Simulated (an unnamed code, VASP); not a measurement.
## One calculation of C6N, two programs

Contents of INCAR:

```
SYSTEM = C6N
ALGO = Normal
DIPOL = 0.5 0.5 0.307
EDIFF = 1E-6
ENCUT = 520
GGA = PE
IDIPOL = 3
ISIF = 2
ISMEAR = 0
IVDW = 12
LASPH = .TRUE.
LCHARG = .FALSE.
LDIPOL = .TRUE.
LREAL = .FALSE.
LWAVE = .FALSE.
NBANDS = 42
NELM = 60
PREC = Accurate
SIGMA = 0.05
```

The input KPOINTS:

```
k-points
0
G
  6 8 1
  0 0 0
```

The input POSCAR:

```
C6N
1.0
    4.9292228550      0.0000000000      0.0000000000
    0.6166369006      3.5586578719      0.0000000000
    0.0000000000      0.0000000000     23.4976437319
C N
12 2
Direct
    0.3564276906      0.1499632937      0.1702298343
    0.8564276906      0.1499632937      0.1702298343
    0.0989390322      0.2099625304      0.1991270674
    0.5989390322      0.2099625304      0.1991270674
    0.0841110521      0.3299262058      0.2569047739
    0.5841110521      0.3299262058      0.2569047739
    0.3266667370      0.3895095889      0.2850339125
    0.8266667370      0.3895095889      0.2850339125
    0.3105178150      0.5194460093      0.3452144215
    0.8105178150      0.5194460093      0.3452144215
    0.0532190619      0.5779315754      0.3701496129
    0.5532190619      0.5779315754      0.3701496129
    0.0532190619      1.3279315754      0.5020777345
    0.0532190619      1.3279315754      0.5488909390
```

Input for the unnamed code:

```yaml
crystal:
  lattice:
    - [4.929222855, 0.0, 0.0]
    - [0.6166369006, 3.5586578719, 0.0]
    - [0.0, 0.0, 23.4976437319]
  atoms:
    - { symbol: C, position: [0.3564276906, 0.1499632937, 0.1702298343] }
    - { symbol: C, position: [0.8564276906, 0.1499632937, 0.1702298343] }
    - { symbol: C, position: [0.0989390322, 0.2099625304, 0.1991270674] }
    - { symbol: C, position: [0.5989390322, 0.2099625304, 0.1991270674] }
    - { symbol: C, position: [0.0841110521, 0.3299262058, 0.2569047739] }
    - { symbol: C, position: [0.5841110521, 0.3299262058, 0.2569047739] }
    - { symbol: C, position: [0.326666737, 0.3895095889, 0.2850339125] }
    - { symbol: C, position: [0.826666737, 0.3895095889, 0.2850339125] }
    - { symbol: C, position: [0.310517815, 0.5194460093, 0.3452144215] }
    - { symbol: C, position: [0.810517815, 0.5194460093, 0.3452144215] }
    - { symbol: C, position: [0.0532190619, 0.5779315754, 0.3701496129] }
    - { symbol: C, position: [0.5532190619, 0.5779315754, 0.3701496129] }
    - { symbol: "N", position: [0.0532190619, 1.3279315754, 0.5020777345] }
    - { symbol: "N", position: [0.0532190619, 1.3279315754, 0.548890939] }
basis:
  ecutwfc: 420
kpoints:
  mp_grid: { grid: [6, 8, 1] }
hamiltonian:
  xc: pbe
  pseudopotentials: { kind: paw, paw: { folder: soft_1 } }
  dispersion: d3bj
scf:
  occupations: { method: gaussian, width: 0.05 }
output:
  forces: true
  eigenvalues: true
efield:
  axis: 3
  dipole_correction: true
  ramp_width: 0.04
```

Alike in both runs: task single point; functional PBE; dispersion D3(BJ); k mesh 6 × 8 × 1; occupations gaussian, width 0.05 eV; no spin polarisation.

|  | VASP | unnamed code |
| --- | --- | --- |
| version | VASP 6.6.1 | unnamed code |
| potentials or method | VASP PAW PBE potentials, release 64 (C, N) | scalar-relativistic, plane waves, PAW |
| plane-wave cutoff (eV) | 520 | 420 |
| valence electrons in the cell | 58 | 58 |

|  | VASP | unnamed code | unnamed code less VASP |
| --- | --- | --- | --- |
| gap on the k mesh at the Fermi level (eV) | none | none | - |
| rms of the force components (eV/Å) | 0.997 | 0.891 | -0.1058 |

Atom by atom the forces differ by 0.393 eV/Å (rms over components). A gap of «none» marks a metal or a gap that the smearing closes.

Noted on VASP's run: the standard files for N, O and F lose accuracy on very short bonds.

How long it took:

- unnamed code: 29 s of wall time on 1 thread of an Intel Xeon 6975P-C (Granite Rapids), started by `dft run input.yaml --threads 1 --pin off --max-ram 3072MiB --backend cpu --events-out ev --progress --plain --runs-dir out`.

Each run was timed once on a shared host, so it is rough. A time includes anything else that the run computed. The unnamed code was a development build.
